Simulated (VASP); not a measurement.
# RbMgSbO3 (R3m) in VASP: notebook

Runs on RbMgSbO3. Level: PBE. Tasks: single point.

Everything below comes from runs of VASP 6.6.1. Logs are shortened: lines on timing, memory, paths and dates and some standing lists are left out, and cuts for length are marked.

### 1 The cell of the first run

The structure is trigonal, space group R3m (No. 160). The conventional cell has a = 6.201 Å, b = 6.201 Å, c = 11.156 Å, α = 90.00°, β = 90.00°, γ = 120.00°. Within 2.6 Å of Sb (site symmetry 3m) lie 3 O at 1.92 Å. Rb (site symmetry 3m) has 9 O at 3.20 to 3.26 Å and 4 Sb at 3.58 to 3.63 Å and 3 Mg at 3.72 Å within 4.2 Å. Within 2.5 Å of Mg (site symmetry 3m) lie 3 O at 1.89 Å. O (site symmetry m) has 1 Mg at 1.89 Å and 1 Sb at 1.92 Å within 2.5 Å.

### 2 Single point, PBE

Contents of INCAR:

```
SYSTEM = RbMgSbO3
ALGO = Normal ; EDIFF = 1E-6
ENCUT = 840 ; GGA = PE
GGA_COMPAT = .FALSE. ; ISIF = 2
ISMEAR = -1 ; LASPH = .TRUE.
LCHARG = .TRUE. ; LELF = .TRUE.
LREAL = .FALSE. ; LVHAR = .TRUE.
LWAVE = .FALSE. ; NBANDS = 35
NELM = 120 ; PREC = Accurate
SIGMA = 0.05
```

Contents of KPOINTS:

```
k-points
0
G
  6 6 6
  0 0 0
```

Contents of POSCAR:

```
RbMgSbO3
1.0
    3.1005301549      1.7900919195      3.7186475572
   -3.1005301549      1.7900919195      3.7186475572
    0.0000000000     -3.5801838391      3.7186475572
Sb Rb Mg O
1 1 1 3
Direct
    0.5701276200      0.5701276200      0.5701276200
    0.8952780900      0.8952780900      0.8952780900
    0.3185392300      0.3185392300      0.3185392300
    0.4946454750      0.9672602300      0.4946454750
    0.9672602300      0.4946454750      0.4946454750
    0.4946454750      0.4946454750      0.9672602300
```

Potentials or basis: VASP PAW PBE potentials, release 64 (Sb_d_GW, Rb_sv, Mg_sv, O).

Launch:

```bash
cat potpaw_PBE.64/Sb_d_GW/POTCAR potpaw_PBE.64/Rb_sv/POTCAR potpaw_PBE.64/Mg_sv/POTCAR potpaw_PBE.64/O/POTCAR > POTCAR
mpirun -np 1 vasp_std > vasp.out
```

OUTCAR:

```text
SYSTEM = RbMgSbO3
   EDIFF = 1E-6
   ENCUT = 840
   GGA = PE
   ISIF = 2
   ISMEAR = -1
   LASPH = .TRUE.
   LREAL = .FALSE.
   NELM = 120
   PREC = Accurate

 ion  position               nearest neighbor table
   1  0.570  0.570  0.570-   6 1.92   5 1.92   4 1.92   3 2.81   2 3.58   2 3.58   2 3.58   2 3.63

   2  0.895  0.895  0.895-   6 3.20   5 3.20   4 3.20   5 3.26   4 3.26   5 3.26   4 3.26   6 3.26
                             6 3.26   1 3.58   1 3.58   1 3.58   1 3.63   3 3.72   3 3.72   3 3.72
   3  0.319  0.319  0.319-   6 1.89   5 1.89   4 1.89   1 2.81   2 3.72   2 3.72   2 3.72
   4  0.495  0.967  0.495-   3 1.89   1 1.92   2 3.20   2 3.26   2 3.26
   5  0.967  0.495  0.495-   3 1.89   1 1.92   2 3.20   2 3.26   2 3.26
   6  0.495  0.495  0.967-   3 1.89   1 1.92   2 3.20   2 3.26   2 3.26

  LATTYP: Found a trigonal (rhomboedric) cell.
 ALAT       =     5.1619817877
 COS(alpha) =     0.2784457670

  Lattice vectors:

 A1 = (   3.1005301549,   1.7900919195,   3.7186475572)
 A2 = (  -3.1005301549,   1.7900919195,   3.7186475572)
 A3 = (   0.0000000000,  -3.5801838391,   3.7186475572)

Analysis of symmetry for initial positions (statically):
=====================================================================
 Subroutine PRICEL returns:
 Original cell was already a primitive cell.

 Routine SETGRP: Setting up the symmetry group for a
 trigonal (rhombohedral) supercell.

 Subroutine GETGRP returns: Found  6 space group operations
 (whereof  6 operations were pure point group operations)
 out of a pool of 12 trial point group operations.

The static configuration has the point symmetry C_3v.

Analysis of symmetry for dynamics (positions and initial velocities):
=====================================================================
 Subroutine PRICEL returns:
 Original cell was already a primitive cell.

 Routine SETGRP: Setting up the symmetry group for a
 trigonal (rhombohedral) supercell.

 Subroutine GETGRP returns: Found  6 space group operations
 (whereof  6 operations were pure point group operations)
 out of a pool of 12 trial point group operations.

The dynamic configuration has the point symmetry C_3v.

 Subroutine INISYM returns: Found  6 space group operations
 (whereof  6 operations are pure point group operations),
 and found     1 'primitive' translations

----------------------------------------------------------------------------------------
[... 103 lines left out ...]
   EDIFFG = 0.1E-04   stopping-criterion for IOM
   NSW    =      0    number of steps for IOM
   IBRION =     -1    ionic relax: 0-MD 1-quasi-New 2-CG
   NFREE  =      0    steps in history (QN), initial steepest desc. (CG)
   ISIF   =      2    stress and relaxation
   ISYM   =      2    0-nonsym 1-usesym 2-fastsym
   POTIM  = 0.5000    time-step for ionic-motion
   TEBEG  =    0.0;   TEEND  =   0.0 temperature during run
   PSTRESS=    0.0 pullay stress
   NELECT =      52.0000    total number of electrons
   NUPDOWN=      -1.0000    fix difference up-down
   EMIN   =  10.00;   EMAX   =-10.00  energy-range for DOS
   EFERMI =   0.00;   METHOD = LEGACY
   ISMEAR =    -1;   SIGMA  =   0.05  broadening in eV -4-tet -1-fermi 0-gaus
   EFERMI_NEDOS =   21; number of points for ismear=-14 and -15
   IALGO  =     38    algorithm
   IMIX   =      4    mixing-type and parameters
     AMIX     =   0.40;   BMIX     =  1.00
     AMIX_MAG =   1.60;   BMIX_MAG =  1.00
  volume/ion in A,a.u.               =      20.64       139.28
  Fermi-wavevector in a.u.,A,eV,Ry     =   1.225914  2.316642 20.447730  1.502866
  Thomas-Fermi vector in A             =   2.360935
   LORBIT       =      0    0 simple, 1 ext, 2 COOP (PROOUT), +10 PAW based schemes
   GGA     = PE    functional components
   LHFCALC =     F    Hartree Fock is set to
   AEXX    =    0.0000 exact exchange contribution
   IVDW    =     0    specifies the selected vdW correction
   LEPSILON=     F    determine dielectric tensor
   LRPA    =     F    only Hartree local field effects (RPA)
 non-spin polarized calculation
  energy-cutoff  :      840.00
  volume of cell :      123.84
 maximum number of plane-waves:      6924
 NGX is ok and might be reduce to    50

 number of electron      52.0000010 magnetization

 Free energy of the ion-electron system (eV)
  ---------------------------------------------------
  ext. energy  EPLUGINS =         0.00000000
  ---------------------------------------------------
  free energy    TOTEN  =       -31.73702630 eV

  energy without entropy =      -31.73702630  energy(sigma->0) =      -31.73702630

 E-fermi :   2.6689     XC(G=0):  -8.3859

 val. band max:        1.5180598463   @ k =   0.5000   0.5000   0.5000
 cond. band min:       4.2893250356   @ k =   0.0000   0.0000   0.0000
 fundamental gap:      2.7712651893
 Fermi energy:         2.6689371963

 k-point     1 :       0.0000    0.0000    0.0000
  band No.  band energies     occupation
      1     -72.4913      2.00000
      2     -39.3573      2.00000
      3     -39.2128      2.00000
      4     -39.2128      2.00000
      5     -27.3016      2.00000
      6     -27.3016      2.00000
[... 901 lines left out ...]
     34       9.2022      0.00000
     35       9.6602      0.00000

 [... further k-points ...]

------------------------ aborting loop because EDIFF is reached ----------------------------------------

  FORCE on cell =-STRESS in cart. coord.  units (eV):
  Direction    XX          YY          ZZ          XY          YZ          ZX
  --------------------------------------------------------------------------------------
  -------------------------------------------------------------------------------------
  Total        2.9687847      2.9687847      3.3440597     -0.0000000     -0.0000000      0.0000000
  in kB       38.4097721     38.4097721     43.2650328     -0.0000000     -0.0000000      0.0000000
  external PRESSURE =      40.0281924 kB  Pullay stress =       0.0000000 kB

 VOLUME and BASIS-vectors are now :
 -----------------------------------------------------------------------------
  energy-cutoff  :      840.00
  volume of cell :      123.84
      direct lattice vectors                 reciprocal lattice vectors
     3.100530155  1.790091920  3.718647557     0.161262744  0.093105089  0.089638324
    -3.100530155  1.790091920  3.718647557    -0.161262744  0.093105089  0.089638324
     0.000000000 -3.580183839  3.718647557     0.000000000 -0.186210177  0.089638324

 POSITION                                       TOTAL-FORCE (eV/Angst)
 -----------------------------------------------------------------------------------
      0.00000     -0.00000      6.36031         0.000000      0.000000     -0.737199
      0.00000     -0.00000      9.98767         0.000000     -0.000000      0.026799
      0.00000     -0.00000      3.55361         0.000000     -0.000000      0.029448
     -1.46536      0.84602      7.27572        -0.161754      0.093389      0.226984
      1.46536      0.84602      7.27572         0.161754      0.093389      0.226984
      0.00000     -1.69205      7.27572         0.000000     -0.186778      0.226984
 -----------------------------------------------------------------------------------
    total drift:                               -0.000000     -0.000000      0.005084

  FREE ENERGIE OF THE ION-ELECTRON SYSTEM (eV)
  ---------------------------------------------------
  free  energy   TOTEN  =       -31.7370263027 eV

  energy  without entropy=      -31.7370263027  energy(sigma->0) =      -31.73702630
```

OSZICAR:

```text
N       E                     dE             d eps       ncg     rms          rms(c)
DAV:   1     0.646175088050E+03    0.64618E+03   -0.30932E+04  3616   0.138E+04
DAV:   2     0.606010296849E+02   -0.58557E+03   -0.55700E+03  3752   0.250E+03
DAV:   3    -0.275497067024E+02   -0.88151E+02   -0.87405E+02  3951   0.322E+02
DAV:   4    -0.370592510031E+02   -0.95095E+01   -0.94450E+01  4244   0.595E+01
DAV:   5    -0.387645139774E+02   -0.17053E+01   -0.17028E+01  3404   0.148E+01    0.206E+01
DAV:   6    -0.318061110839E+02    0.69584E+01   -0.33679E+01  3448   0.136E+02    0.925E+00
DAV:   7    -0.317989321525E+02    0.71789E-02   -0.28664E+00  3768   0.196E+01    0.785E+00
DAV:   8    -0.317367378621E+02    0.62194E-01   -0.36920E-01  3672   0.100E+01    0.137E+00
DAV:   9    -0.317305038269E+02    0.62340E-02   -0.67655E-02  3812   0.534E+00    0.320E-01
DAV:  10    -0.317361501415E+02   -0.56463E-02   -0.91233E-03  3376   0.147E+00    0.124E-01
DAV:  11    -0.317368112694E+02   -0.66113E-03   -0.17105E-03  3680   0.449E-01    0.373E-02
DAV:  12    -0.317369938928E+02   -0.18262E-03   -0.37578E-04  3200   0.260E-01    0.323E-02
DAV:  13    -0.317370201738E+02   -0.26281E-04   -0.42803E-05  3826   0.985E-02    0.863E-03
DAV:  14    -0.317370260754E+02   -0.59017E-05   -0.90435E-06  2568   0.355E-02    0.284E-03
DAV:  15    -0.317370263027E+02   -0.22730E-06   -0.56022E-07  2146   0.107E-02
   1 F= -.31737026E+02 E0= -.31737026E+02  d E =-.120144E-11
```

Run time: 3.2 min. Hardware: 1 thread of Intel Xeon Platinum 8559C (Emerald Rapids), shared host; peak memory 0.58 GiB.

What came out:

```
Free energy            : -31.7370 eV
Pressure               : 4.0 GPa
Largest force          : 0.737 eV/Å
Band gap on the k mesh : 2.77 eV (least direct gap 2.81 eV)
```

Forces in eV/Å, atoms in the order of the input:
```
Sb   0.000  0.000 -0.737
Rb   0.000  0.000  0.027
Mg   0.000  0.000  0.029
O   -0.162  0.093  0.227
O    0.162  0.093  0.227
O    0.000 -0.187  0.227
```

Caveat: the cell stands under pressure; spin-orbit coupling is left out, which moves the levels of the heavy elements.

### 3 Single point, PBE

This run uses another cell than the first one, of 21.50 Å³/atom.

Contents of INCAR:

```
SYSTEM = RbMgSbO3
  PREC = Accurate
  ENCUT = 840
  EDIFF = 1E-6
  ISMEAR = -1
  SIGMA = 0.05
  LREAL = .False.
  LASPH = .True.
  NELM = 120
  ALGO = Normal
  ISIF = 2
  LWAVE = .False.
  LCHARG = .False.
  GGA = PE
  NBANDS = 35
  GGA_COMPAT = .False.
```

Contents of KPOINTS:

```
regular mesh
0
Gamma
  6 6 6
  0 0 0
```

Edit POSCAR of step 2 so:

```diff
@@ -2,5 +2,5 @@
 1.0
-    3.1005301549      1.7900919195      3.7186475572
-   -3.1005301549      1.7900919195      3.7186475572
-    0.0000000000     -3.5801838391      3.7186475572
+    3.1430084492      1.8146167742      3.7695942655
+   -3.1430084492      1.8146167742      3.7695942655
+    0.0000000000     -3.6292335484      3.7695942655
 Sb Rb Mg O
```

Potentials or basis: VASP PAW PBE potentials, release 64 (Sb_d_GW, Rb_sv, Mg_sv, O).

Launch:

```bash
cat potpaw_PBE.64/Sb_d_GW/POTCAR potpaw_PBE.64/Rb_sv/POTCAR potpaw_PBE.64/Mg_sv/POTCAR potpaw_PBE.64/O/POTCAR > POTCAR
mpirun -np 1 vasp_std > vasp.out
```

It took 3.6 min on 1 thread of AMD EPYC 9R45 (Zen 5), shared host; peak memory 0.56 GiB.

Results (log left out):

- Free energy: -31.8182 eV
- Pressure: 0.9 GPa
- Largest force: 0.050 eV/Å
- Band gap on the k mesh: 2.82 eV (least direct gap 2.84 eV)

Forces in eV/Å, atoms in the order of the input:
```
Sb   0.000  0.000  0.050
Rb   0.000  0.000  0.000
Mg   0.000  0.000  0.038
O    0.023 -0.013 -0.029
O   -0.023 -0.013 -0.029
O    0.000  0.026 -0.029
```

Stress tensor (GPa, compression positive):
```
0.23 0.00 0.00
0.00 0.23 0.00
0.00 0.00 2.26
```

Levels at points of the mesh, in eV from the valence-band top:
```tsv
k point	band 23	band 24	band 25	band 26	band 27	band 28	band 29	band 30
(0.00, 0.00, 0.00)	-2.15	-2.00	-2.00	-1.42	2.82	4.96	4.96	6.05
(0.50, 0.00, 0.00)	-2.33	-2.07	-1.76	-1.27	3.14	4.66	4.98	5.59
(0.50, 0.50, 0.00)	-2.21	-2.08	-1.65	-0.60	3.11	3.55	4.73	5.29
(0.50, 0.50, 0.50)	-1.85	-1.85	-1.36	0.00	2.84	2.84	3.09	4.46
```

Caveat: spin-orbit coupling is left out, which moves the levels of the heavy elements. A k mesh can miss the band edges.
